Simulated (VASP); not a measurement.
# AlAs in VASP: further runs

Runs on AlAs. Level: PBE+D3(BJ). Tasks: single point.

Everything below comes from runs of VASP 6.6.1. Logs are shortened: lines on timing, memory, paths and dates and some standing lists are left out, and cuts for length are marked.

**1. The cell of the first run**

The cell holds a slab with vacuum, 4 atoms: a = 4.038 Å, b = 4.038 Å, c = 18.417 Å, α = 90.00°, β = 90.00°, γ = 120.00°.

**2. Single point, PBE+D3(BJ)**

INCAR

```
SYSTEM = AlAs
PREC = Accurate
ENCUT = 400
EDIFF = 1E-6
ISMEAR = 0
SIGMA = 0.05
LREAL = .False.
LASPH = .True.
NELM = 120
ALGO = Normal
ISIF = 2
LWAVE = .False.
LCHARG = .True.
LDIPOL = .True.
IDIPOL = 3
DIPOL = 0.5 0.5 0.377
GGA = PE
IVDW = 12
LELF = .True.
LVHAR = .True.
LVACPOTAV = .True.
NBANDS = 16
GGA_COMPAT = .False.
NELMDL = -8
```

KPOINTS

```
regular mesh
0
Gamma
  9 9 1
  0 0 0
```

POSCAR

```
AlAs
1.0
    4.0381638196      0.0000000000      0.0000000000
   -2.0190819098      3.4971524524      0.0000000000
    0.0000000000      0.0000000000     18.4172774201
Al As
2 2
Direct
    0.3333333333      0.6666666667      0.2692384220
    0.6666666667      0.3333333333      0.5096995178
    0.6666666667      0.3333333333      0.2443357885
    0.3333333333      0.6666666667      0.4847968843
```

Potentials or basis: VASP PAW PBE potentials, release 64 (Al, As).

Started as:

```
$ cat potpaw_PBE.64/Al/POTCAR potpaw_PBE.64/As/POTCAR > POTCAR
$ mpirun -np 1 vasp_std > vasp.out
```

OUTCAR:

```text
SYSTEM = AlAs
   PREC = Accurate
   ENCUT = 400
   EDIFF = 1E-6
   ISMEAR = 0
   LREAL = .False.
   LASPH = .True.
   NELM = 120
   ISIF = 2
   GGA = PE
   IVDW = 12
   NELMDL = -8
 IVDW          = 12

 ion  position               nearest neighbor table
   1  0.333  0.667  0.269-   3 2.38   3 2.38   3 2.38
   2  0.667  0.333  0.510-   4 2.38   4 2.38   4 2.38
   3  0.667  0.333  0.244-   1 2.38   1 2.38   1 2.38
   4  0.333  0.667  0.485-   2 2.38   2 2.38   2 2.38

  LATTYP: Found a hexagonal cell.
 ALAT       =     4.0381638196
 C/A-ratio  =     4.5608049210

  Lattice vectors:

 A1 = (   4.0381638196,   0.0000000000,   0.0000000000)
 A2 = (  -2.0190819098,   3.4971524524,   0.0000000000)
 A3 = (   0.0000000000,   0.0000000000,  18.4172774201)

Analysis of symmetry for initial positions (statically):
=====================================================================
 Subroutine PRICEL returns:
 Original cell was already a primitive cell.

 Routine SETGRP: Setting up the symmetry group for a
 hexagonal supercell.

 Subroutine GETGRP returns: Found  6 space group operations
 (whereof  6 operations were pure point group operations)
 out of a pool of 24 trial point group operations.

The static configuration has the point symmetry C_3v.

Analysis of symmetry for dynamics (positions and initial velocities):
=====================================================================
 Subroutine PRICEL returns:
 Original cell was already a primitive cell.

 Routine SETGRP: Setting up the symmetry group for a
 hexagonal supercell.

 Subroutine GETGRP returns: Found  6 space group operations
 (whereof  6 operations were pure point group operations)
 out of a pool of 24 trial point group operations.

The dynamic configuration has the point symmetry C_3v.

 Subroutine INISYM returns: Found  6 space group operations
 (whereof  6 operations are pure point group operations),
 and found     1 'primitive' translations

----------------------------------------------------------------------------------------

                                     Primitive cell

  volume of cell :     260.0902

  direct lattice vectors                    reciprocal lattice vectors
     4.038163820  0.000000000  0.000000000     0.247637304  0.142973464  0.000000000
    -2.019081910  3.497152452  0.000000000     0.000000000  0.285946928  0.000000000
     0.000000000  0.000000000 18.417277420     0.000000000  0.000000000  0.054296842

  length of vectors
     4.038163820  4.038163820 18.417277420     0.285946928  0.285946928  0.054296842

  position of ions in fractional coordinates (direct lattice)
     0.333333333  0.666666667  0.269238422
     0.666666667  0.333333333  0.509699518
     0.666666667  0.333333333  0.244335789
     0.333333333  0.666666667  0.484796884

  ion indices of the primitive-cell ions
   primitive index   ion index
                 1           1
                 2           2
                 3           3
                 4           4

----------------------------------------------------------------------------------------

 KPOINTS: regular mesh

Automatic generation of k-mesh.
 Grid dimensions read from file:
 generate k-points for:    9    9    1

 Generating k-lattice:

  Cartesian coordinates                     Fractional coordinates (reciprocal lattice)
     0.027515256  0.015885940  0.000000000     0.111111111  0.000000000  0.000000000
     0.000000000  0.031771881  0.000000000     0.000000000  0.111111111  0.000000000
     0.000000000  0.000000000  0.054296842     0.000000000  0.000000000  1.000000000

  Length of vectors
     0.031771881  0.031771881  0.054296842

  Shift w.r.t. Gamma in fractional coordinates (k-lattice)
     0.000000000  0.000000000  0.000000000

 Subroutine IBZKPT returns following result:
 ===========================================

 Found     12 irreducible k-points:

 Following reciprocal coordinates:
            Coordinates               Weight
  0.000000  0.000000  0.000000      1.000000
  0.111111  0.000000  0.000000      6.000000
  0.222222  0.000000  0.000000      6.000000
  0.333333  0.000000  0.000000      6.000000
  0.444444  0.000000  0.000000      6.000000
  0.111111  0.111111  0.000000      6.000000
  0.222222  0.111111  0.000000     12.000000
  0.333333  0.111111  0.000000     12.000000
  0.444444  0.111111  0.000000      6.000000
  0.222222  0.222222  0.000000      6.000000
  0.333333  0.222222  0.000000     12.000000
  0.333333  0.333333  0.000000      2.000000
   k-points           NKPTS =     12   k-points in BZ     NKDIM =     12   number of bands    NBANDS=     16
   number of dos      NEDOS =    301   number of ions     NIONS =      4
   total plane-waves  NPLWV =  94080
   dimension x,y,z NGX =    28 NGY =   28 NGZ =  120
   dimension x,y,z NGXF=    56 NGYF=   56 NGZF=  240
   ions per type =               2   2
   NGX,Y,Z   is equivalent  to a cutoff of  11.53, 11.53, 10.83 a.u.
   NGXF,Y,Z  is equivalent  to a cutoff of  23.05, 23.05, 21.66 a.u.
 SYSTEM =  AlAs
   PREC   = accura    normal or accurate (medium, high low for compatibility)
   ISTART =      0    job   : 0-new  1-cont  2-samecut
   ICHARG =      2    charge: 1-file 2-atom 10-const
   ISPIN  =      1    spin polarized calculation?
   LNONCOLLINEAR =      F non collinear calculations
   LSORBIT =      F    spin-orbit coupling
   LASPH  =      T    aspherical Exc in radial PAW
   ENCUT  =  400.0 eV  29.40 Ry    5.42 a.u.   6.59  6.59 30.03*2*pi/ulx,y,z
   NELM   =    120;   NELMIN=  2; NELMDL= -8     # of ELM steps
   EDIFF  = 0.1E-05   stopping-criterion for ELM
   LREAL  =      F    real-space projection
   EDIFFG = 0.1E-04   stopping-criterion for IOM
   NSW    =      0    number of steps for IOM
   IBRION =     -1    ionic relax: 0-MD 1-quasi-New 2-CG
   NFREE  =      0    steps in history (QN), initial steepest desc. (CG)
   ISIF   =      2    stress and relaxation
   ISYM   =      2    0-nonsym 1-usesym 2-fastsym
   POTIM  = 0.5000    time-step for ionic-motion
   TEBEG  =    0.0;   TEEND  =   0.0 temperature during run
   PSTRESS=    0.0 pullay stress
   NELECT =      16.0000    total number of electrons
   NUPDOWN=      -1.0000    fix difference up-down
   EMIN   =  10.00;   EMAX   =-10.00  energy-range for DOS
   EFERMI =   0.00;   METHOD = LEGACY
   ISMEAR =     0;   SIGMA  =   0.05  broadening in eV -4-tet -1-fermi 0-gaus
   EFERMI_NEDOS =   21; number of points for ismear=-14 and -15
   IALGO  =     38    algorithm
   IMIX   =      4    mixing-type and parameters
     AMIX     =   0.40;   BMIX     =  1.00
     AMIX_MAG =   1.60;   BMIX_MAG =  1.00
  volume/ion in A,a.u.               =      65.02       438.79
  Fermi-wavevector in a.u.,A,eV,Ry     =   0.646259  1.221253  5.682489  0.417651
  Thomas-Fermi vector in A             =   1.714184
   LORBIT       =      0    0 simple, 1 ext, 2 COOP (PROOUT), +10 PAW based schemes
   GGA     = PE    functional components
   LHFCALC =     F    Hartree Fock is set to
   AEXX    =    0.0000 exact exchange contribution
   IVDW    =    12    specifies the selected vdW correction
   LEPSILON=     F    determine dielectric tensor
   LRPA    =     F    only Hartree local field effects (RPA)
 non-spin polarized calculation
 Gauss-broadening in eV      SIGMA  =   0.05
  energy-cutoff  :      400.00
  volume of cell :      260.09
 maximum number of plane-waves:      4789
 NGX is ok and might be reduce to    28
   NGX = 13   NGY = 13   NGZ = 61

 number of electron      15.9999999 magnetization

 dipolmoment           0.000000      0.000000     -0.145582 electrons x Angstroem

 Free energy of the ion-electron system (eV)
  ---------------------------------------------------
  ext. energy  EPLUGINS =         0.00000000
  ---------------------------------------------------
  free energy    TOTEN  =       -16.81962053 eV

  energy without entropy =      -16.81962053  energy(sigma->0) =      -16.81962053

 E-fermi :  -1.3848     XC(G=0):  -4.1217

 val. band max:       -1.6157405976   @ k =   0.3333   0.3333   0.0000
 cond. band min:      -0.7293872110   @ k =   0.0000   0.0000   0.0000
 fundamental gap:      0.8863533866
 Fermi energy:        -1.3848253174

 k-point     1 :       0.0000    0.0000    0.0000
  band No.  band energies     occupation
      1     -13.4704      2.00000
      2     -12.4289      2.00000
      3      -4.8379      2.00000
      4      -3.4832      2.00000
      5      -3.1203      2.00000
      6      -3.1203      2.00000
[... 8 lines left out ...]
     15       3.1071      0.00000
     16       3.2168      0.00000

 k-point     2 :       0.1111    0.0000    0.0000
  band No.  band energies     occupation
      1     -13.3714      2.00000
      2     -12.3297      2.00000
      3      -4.7898      2.00000
      4      -4.0273      2.00000
      5      -3.4046      2.00000
      6      -3.2923      2.00000
[... 8 lines left out ...]
     15       3.0582      0.00000
     16       3.2881      0.00000

 k-point     3 :       0.2222    0.0000    0.0000
  band No.  band energies     occupation
      1     -13.0937      2.00000
      2     -12.0515      2.00000
      3      -5.6216      2.00000
      4      -4.6597      2.00000
      5      -4.1268      2.00000
      6      -3.6591      2.00000
[... 8 lines left out ...]
     15       3.7181      0.00000
     16       3.8874      0.00000
[... 134 lines left out ...]
 k-point    11 :       0.3333    0.2222    0.0000
  band No.  band energies     occupation
      1     -12.2648      2.00000
      2     -11.2208      2.00000
      3      -7.4801      2.00000
      4      -6.4592      2.00000
      5      -5.4193      2.00000
      6      -4.3863      2.00000
[... 8 lines left out ...]
     15       4.3268      0.00000
     16       4.7780      0.00000

 k-point    12 :       0.3333    0.3333    0.0000
  band No.  band energies     occupation
      1     -12.1717      2.00000
      2     -11.1274      2.00000
      3      -7.5062      2.00000
      4      -6.4862      2.00000
      5      -5.7989      2.00000
      6      -4.7648      2.00000
[... 8 lines left out ...]
     15       4.7780      0.00000
     16       4.9076      0.00000

------------------------ aborting loop because EDIFF is reached ----------------------------------------

 Edisp (eV)   -0.68687

 E8    (eV) :    -0.3071

  FORCE on cell =-STRESS in cart. coord.  units (eV):
  Direction    XX          YY          ZZ          XY          YZ          ZX
  --------------------------------------------------------------------------------------
  -------------------------------------------------------------------------------------
  Total       0.13486     0.13486    -0.89262     0.00000     0.00000    -0.00000
  in kB       0.83076     0.83076    -5.49860     0.00000     0.00000    -0.00000
  external pressure =       -1.28 kB  Pullay stress =        0.00 kB

 VOLUME and BASIS-vectors are now :
 -----------------------------------------------------------------------------
  energy-cutoff  :      400.00
  volume of cell :      260.09
      direct lattice vectors                 reciprocal lattice vectors
     4.038163820  0.000000000  0.000000000     0.247637304  0.142973464  0.000000000
    -2.019081910  3.497152452  0.000000000     0.000000000  0.285946928  0.000000000
     0.000000000  0.000000000 18.417277420     0.000000000  0.000000000  0.054296842

 POSITION                                       TOTAL-FORCE (eV/Angst)
 -----------------------------------------------------------------------------------
     -0.00000      2.33143      4.95864        -0.000000     -0.000000      0.179043
      2.01908      1.16572      9.38728         0.000000      0.000000     -0.091521
      2.01908      1.16572      4.50000         0.000000      0.000000      0.027832
     -0.00000      2.33143      8.92864        -0.000000      0.000000     -0.115354
 -----------------------------------------------------------------------------------
    total drift:                               -0.000000     -0.000000     -0.000200

  FREE ENERGIE OF THE ION-ELECTRON SYSTEM (eV)
  ---------------------------------------------------
  free  energy   TOTEN  =       -17.5064877014 eV

  energy  without entropy=      -17.5064877014  energy(sigma->0) =      -17.50648770

 vacuum level on the upper side and lower side of the slab         2.192         4.057
```

Wall time 2 min (1 thread of Intel Xeon 8481C, shared host); peak memory 0.29 GiB.

What came out:

* Free energy: -17.5065 eV
* Largest force: 0.179 eV/Å
* Band gap on the k mesh: 0.89 eV (least direct gap 1.23 eV)
* Dispersion energy per atom: -0.172 eV

Forces in eV/Å, atoms in the order of the input:
```
Al   0.000  0.000  0.179
Al   0.000  0.000 -0.092
As   0.000  0.000  0.028
As   0.000  0.000 -0.115
```

**3. Single point, PBE+D3(BJ) (layers slid over each other)**

INCAR

```
  PREC = Accurate
  ENCUT = 400
  EDIFF = 1E-6
  ISMEAR = 0
  SIGMA = 0.05
  LREAL = False
  LASPH = True
  NELM = 120
  ALGO = Normal
  ISIF = 2
  LWAVE = False
  LCHARG = False
  LDIPOL = True
  IDIPOL = 3
  DIPOL = 0.5 0.5 0.377
  GGA = PE
  IVDW = 12
  NBANDS = 16
  GGA_COMPAT = False
  NELMDL = -8
```

KPOINTS

```
regular mesh
0
Gamma
  9 9 1
```

POSCAR

```
AlAs
1.0
    4.0381638196      0.0000000000      0.0000000000
   -2.0190819098      3.4971524524      0.0000000000
    0.0000000000      0.0000000000     18.4172774201
Al As
2 2
Direct
    0.3333333333      0.6666666667      0.2692384220
    1.3333333333      0.6666666667      0.5096995178
    0.6666666667      0.3333333333      0.2443357885
    1.0000000000      1.0000000000      0.4847968843
```

Potentials or basis: VASP PAW PBE potentials, release 64 (Al, As).

Started as:

```
$ cat potpaw_PBE.64/Al/POTCAR potpaw_PBE.64/As/POTCAR > POTCAR
$ mpirun -np 1 vasp_std > vasp.out
```

Wall time 66 s (1 thread of Intel Xeon 8481C, shared host); peak memory 0.3 GiB.

Results (log left out):

* Free energy: -17.4692 eV
* Largest force: 0.110 eV/Å
* Band gap on the k mesh: 1.01 eV (least direct gap 1.16 eV)
* Dispersion energy per atom: -0.172 eV

Forces in eV/Å, atoms in the order of the input:
```
Al   0.000  0.000  0.107
Al   0.000  0.000 -0.026
As   0.000  0.000  0.029
As   0.000  0.000 -0.110
```

Levels at points of the mesh, in eV from the valence-band top:
```
           k point  band 4  band 5  band 6  band 7  band 8  band 9  band 10  band 11  band 12  band 13
(0.00, 0.00, 0.00)   -1.89   -1.29   -1.29   -0.52   -0.52    1.01     1.93     3.01     4.03     4.03
```

Caveat: the cell differs from its parent crystal (layers slid over each other).
